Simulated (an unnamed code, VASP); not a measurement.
# Two plane-wave programs on TiO2

```
Ti O
1.0
    -4.35076    4.35076    1.88756
     4.35076   -4.35076    1.88756
     4.35076    4.35076   -1.88756
Ti O
4 8
Direct
  0.29131 0.00218 0.29615
  0.00353 0.29239 0.29348
  0.00306 0.71545 0.70680
  0.69249 0.98119 0.70685
  0.48926 0.83957 0.35202
  0.16047 0.15885 0.32051
  0.13702 0.48944 0.64882
  0.15392 0.82888 0.99211
  0.83612 0.15309 0.00554
  0.86650 0.51694 0.35536
  0.84149 0.83979 0.67487
  0.50311 0.15709 0.65706
```

Change from the starting cell: atoms moved at random, drawn with an rms of 0.05 Å.

Alike in both runs: task single point; functional PBE; k mesh 8 × 8 × 8; occupations fermi-dirac, width 0.05 eV; no spin polarisation.

|  | VASP | unnamed code |
| --- | --- | --- |
| version | VASP 6.6.1 | unnamed code |
| potentials or method | VASP PAW PBE potentials, release 64 (Ti_sv, O) | unnamed-code PAW |
| plane-wave cutoff (eV) | 520 | 420 |
| valence electrons in the cell | 96 | 96 |

The unnamed code gave:

| Quantity | Value |
| --- | --- |
| gap on the k mesh at the Fermi level (eV) | 1.71 |
| least direct gap on the mesh (eV) | 2.38 |
| pressure (GPa) | 4.1 |
| traceless stress, the component that is largest in VASP (GPa) | -3.08 |
| rms of the force components (eV/Å) | 0.552 |

Q: What did VASP give for the same quantities?

A: gap on the k mesh at the Fermi level (eV): 1.69; least direct gap on the mesh (eV): 2.36; pressure (GPa): 4.7; traceless stress, the component that is largest in VASP (GPa): -3.11; rms of the force components (eV/Å): 0.566.

Atom by atom the forces differ by 0.032 eV/Å (rms over components).

Time and hardware:

- unnamed code: 63 s of wall time on 4 threads of an Arm Neoverse V1, started by `dft run input.yaml --threads 4 --pin off --max-ram 11264MiB --backend cpu --events-out ev --progress --plain --runs-dir out`.

Each run was timed once on a shared host, so it is rough. A time includes anything else that the run computed. The unnamed code was a development build.
